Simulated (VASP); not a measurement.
Input of a VASP 6.6.1 run:

Contents of INCAR:

```
PREC = Accurate
ENCUT = 520
EDIFF = 1E-6
ISMEAR = 1
SIGMA = 0.15
LREAL = False
LASPH = True
NELM = 120
ALGO = Normal
ISIF = 2
LWAVE = False
LCHARG = True
GGA = CA
LELF = True
LVHAR = True
NBANDS = 34
GGA_COMPAT = False
```

Contents of KPOINTS:

```
regular mesh
0
Gamma
  4 4 1
```

File POSCAR:

```
Na2Be2InSb2Te
1.0
    4.2104550000     -0.0008400000      0.0029410000
   -2.1059550000      3.6592000000     -0.0055060000
    0.0090850000     -0.0143890000     12.9973830000
Sb Be Na In Te
2 2 2 1 1
Direct
    0.6023515458      0.1181032059      0.2657082399
    0.9374702597      0.7682098042      0.5718146232
    0.6157958261      0.0662747589      0.5302195721
    0.9509903015      0.8168914573      0.2616157377
    0.1883293637      0.4998362693      0.0933824311
    0.2344388005      0.5120091438      0.4420689640
    0.5817833612      0.2236200722      0.8990805478
    0.2580371762      0.6329622375      0.7676467026
```

Potentials or basis: VASP PAW LDA potentials, release 64 (Sb, Be, Na_pv, In_d, Te).

Launch:

```console
$ cat potpaw_LDA.64/Sb/POTCAR potpaw_LDA.64/Be/POTCAR potpaw_LDA.64/Na_pv/POTCAR potpaw_LDA.64/In_d/POTCAR potpaw_LDA.64/Te/POTCAR > POTCAR
$ mpirun -np 1 vasp_std > vasp.out
```

(1) What does it give for the band gap on the k mesh?

(2) Predict the pressure.

Answers

(1) zero (an odd number of electrons rules out a gap without spin polarisation).

(2) 0.1 GPa.

Caveat: the k points lie up to 0.48 Å⁻¹ apart, too coarse for converged energies and pressures of a metal; spin-orbit coupling is left out, which moves the levels of the heavy elements; forces of over 1 eV/Å act on the atoms, so gaps and moduli don't describe the material at rest.

Run time: the LDA single point behind this (8 atoms in its input) needed 87 s of wall time on one MPI rank of Intel Xeon (Emerald Rapids). The host was shared, so the time is rough.
